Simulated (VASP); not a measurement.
# Rh: single point with PBE

Crystal: Rh.

```
Rh
1.0
     0.00000    1.98877    1.98877
     1.98877    0.00000    1.98877
     1.98877    1.98877    0.00000
Rh
1
Direct
  0.00000 0.00000 0.00000
```

```json
{"Program": "VASP 6.6.1", "Task": "single point", "Functional": "PBE", "Potentials or basis": "VASP PAW PBE potentials, release 64 (Rh_pv)", "Cutoff": "520 eV", "k mesh": "22 × 22 × 22", "Occupations": "gaussian, width 0.15 eV", "Spin": "collinear spin, ferromagnetic start", "Starting moments": "[0.875] μB", "Fixed moment": "0.875 μB", "Dipole correction": "no", "Further INCAR settings": "ALGO = Fast; EDIFF = 1e-07; NBANDS = 18"}
```

| Quantity | Value |
| --- | --- |
| Pressure | -17.4 GPa |
| Net moment | 0.88 μB per cell |
| Site moments | Rh +0.88 μB |
| Valence electrons inside the program's atomic spheres | Rh 13.58 |

Wall time 3.4 min on 1 thread of Oxide Virtual Turin-like Processor, on a shared host, peak memory 0.22 GiB.

Caveat: the cell stands under tension; the total moment is fixed, so each spin has its own Fermi level and the state may be an excited one.
